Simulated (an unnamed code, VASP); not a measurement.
**Two plane-wave programs on HfO2**

```
Hf O
1.0
     5.22890    0.00000    0.00000
     0.00000    5.01791    0.00000
     0.00000    0.00000    5.04223
Hf O
4 8
Cartesian
  0.0172 1.2633 1.0494
  2.5972 1.2633 3.5706
  2.6317 3.7546 1.0494
  5.2117 3.7546 3.5706
  1.6085 0.2872 1.9969
  1.0059 0.2872 4.5180
  4.1529 2.2375 2.5657
  3.6905 2.2375 5.0868
  1.0760 2.7804 5.0868
  1.5384 2.7804 2.5657
  4.2230 4.7307 1.9969
  3.6204 4.7307 4.5180
```

Change from the starting cell: polar distortion scaled by 0.10.

Alike in both runs: task single point; functional PBEsol; k mesh 6 × 6 × 6; no spin polarisation.

```csv
,VASP,unnamed code
version,VASP 6.6.1,unnamed code
potentials or method,"VASP PAW PBE potentials, release 64 (Hf_pv, O)","scalar-relativistic, plane waves, PAW"
plane-wave cutoff (eV),520,420
occupations,"gaussian, width 0.01 eV",fixed
valence electrons in the cell,88,152
```

VASP gave:

```
gap on the k mesh at the Fermi level (eV)                     : 3.88
least direct gap on the mesh (eV)                             : 4.06
pressure (GPa)                                                : 1.7
traceless stress, the component that is largest in VASP (GPa) : -8.14
rms of the force components (eV/Å)                            : 0.157
```

What did the unnamed code give for the same quantities?

gap on the k mesh at the Fermi level (eV): 3.93; least direct gap on the mesh (eV): 4.12; pressure (GPa): 5.2; traceless stress, the component that is largest in VASP (GPa): -7.93; rms of the force components (eV/Å): 0.161.

VASP's potentials were made for PBE, not for PBEsol, and the unnamed code warns of the same on its side. Atom by atom the forces differ by 0.012 eV/Å (rms over components). VASP's potentials hold 88 valence electrons a cell and the unnamed code's 152, so a difference there can come from the potentials and not from the codes.

Spin-orbit coupling is off throughout.

Time and hardware:

- unnamed code: 16 s of wall time on 8 threads of an Intel Xeon 6975P-C (Granite Rapids), started by `dft run input.yaml --threads 8 --pin off --max-ram 22528MiB --backend cpu --events-out ev --progress --plain --runs-dir out`.

Each run was timed once on a host shared with other jobs, which can slow it. A run may also have computed things that aren't shown. The unnamed code was a development build.
